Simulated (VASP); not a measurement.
Wanted: the native input for a VASP 6.6.1 run.

- Task: dielectric tensor
- Functional: r2SCAN
- Potentials or basis: VASP PAW PBE potentials, release 64 (Cu, I)
- Cutoff: 440 eV
- k mesh: 6 × 6 × 6
- Occupations: gaussian, width 0.01 eV
- Spin: no spin polarisation
- Dipole correction: no
- Second try: not_converged
- Further INCAR settings: ALGO = All; EDIFF = 1e-08

The structure of CuI lies in POSCAR:

```
CuI
1.0
    0.0000000000      3.0120290779      3.0120290779
    3.0120290779      0.0000000000      3.0120290779
    3.0120290779      3.0120290779      0.0000000000
Cu I
1 1
Direct
    0.0000000000      0.0000000000      0.0000000000
    0.2500000000      0.2500000000      0.2500000000
```

These files were run (other wordings do the same):

INCAR

```
SYSTEM = CuI
  PREC = Accurate
  ENCUT = 440
  EDIFF = 1E-8
  ISMEAR = 0
  SIGMA = 0.01
  LREAL = .False.
  LASPH = .True.
  NELM = 300
  ALGO = All
  ISIF = 2
  LWAVE = .False.
  LCHARG = .False.
  METAGGA = R2SCAN
  LMIXTAU = .True.
  LCALCEPS = .True.
  GGA_COMPAT = .False.
  ISEARCH = 1
  KPAR = 4
```

KPOINTS

```
Automatic mesh
0
Gamma
  6 6 6
  0 0 0
```

Potentials or basis: VASP PAW PBE potentials, release 64 (Cu, I).

Command:

```bash
$ cat potpaw_PBE.64/Cu/POTCAR potpaw_PBE.64/I/POTCAR > POTCAR
$ mpirun -np 4 vasp_std > vasp.out
```

It gave:

| Item | Value |
| --- | --- |
| Band gap on the k mesh | 1.67 eV |
| Electronic dielectric tensor (diagonal) | 5.42 |
| Born charges (mean of the diagonal) | Cu +0.94; I -0.94 e |

Caveat: spin-orbit coupling is left out, which moves the levels of the heavy elements.

It took 19 min on 4 MPI ranks on Intel(R) Xeon(R) Platinum 8375C CPU @ 2.90GHz (Ice Lake), on a shared host, peak memory 0.31 GiB a rank.
